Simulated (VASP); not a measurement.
Set up this calculation in VASP 6.6.1, as the native input.

| Property | Result |
| --- | --- |
| Task | relaxation of cell and atoms |
| Functional | PBE |
| Potentials or basis | VASP PAW PBE potentials, release 64 (Cu, H) |
| Cutoff | 600 eV |
| k mesh | 16 × 16 × 16 |
| Occupations | gaussian, width 0.1 eV |
| Spin | no spin polarisation |
| Dipole correction | no |
| Further INCAR settings | ALGO = Normal; EDIFF = 1e-07; IBRION = 2; EDIFFG = -0.01; NSW = 100; ISIF = 3 |

The structure of CuH3 lies in POSCAR:

```
CuH3
1.0
    2.7993925052      0.0000000000      0.0000000000
    0.0000000000      2.7993925052      0.0000000000
    0.0000000000      0.0000000000      2.7214156097
Cu H
1 3
Direct
    0.0000000000      0.0000000000      0.0000000000
    0.0000000000      0.5000000000      0.5000000000
    0.5000000000      0.0000000000      0.5000000000
    0.5000000000      0.5000000000      0.0000000000
```

One way to write it, as run:

INCAR

```
ALGO = Normal
EDIFF = 1E-7
EDIFFG = -0.01
ENCUT = 600
GGA = PE
IBRION = 2
ISIF = 3
ISMEAR = 0
LASPH = True
LCHARG = False
LREAL = False
LWAVE = False
NELM = 80
NSW = 100
PREC = Accurate
SIGMA = 0.1
```

KPOINTS

```
k-points
0
Gamma
  16 16 16
```

Potentials or basis: VASP PAW PBE potentials, release 64 (Cu, H).

The run is started by

```console
$ cat potpaw_PBE.64/Cu/POTCAR potpaw_PBE.64/H/POTCAR > POTCAR
$ mpirun -np 1 vasp_std > vasp.out
```

It gave:

```yaml
Relaxed_volume: 5.33 Å³/atom
Relaxed_cell: a = 2.784 Å, b = 2.784 Å, c = 2.751 Å, α = 90.00°, β = 90.00°, γ = 90.00°
Space_group_after_relaxing_to_0.1_Å: Pm-3m (No. 221)
Energy_gained_by_relaxing: 0.2 meV/atom
Ionic_steps: 6
Pressure_after_relaxing: -0.1 GPa
Band_gap_on_the_k_mesh: zero (bands 7 and 8 overlap by 3.37 eV)
```

Run time: 110 s on 1 thread of Intel(R) Xeon(R) 6975P-C (Granite Rapids), on a shared host, peak memory 0.25 GiB.
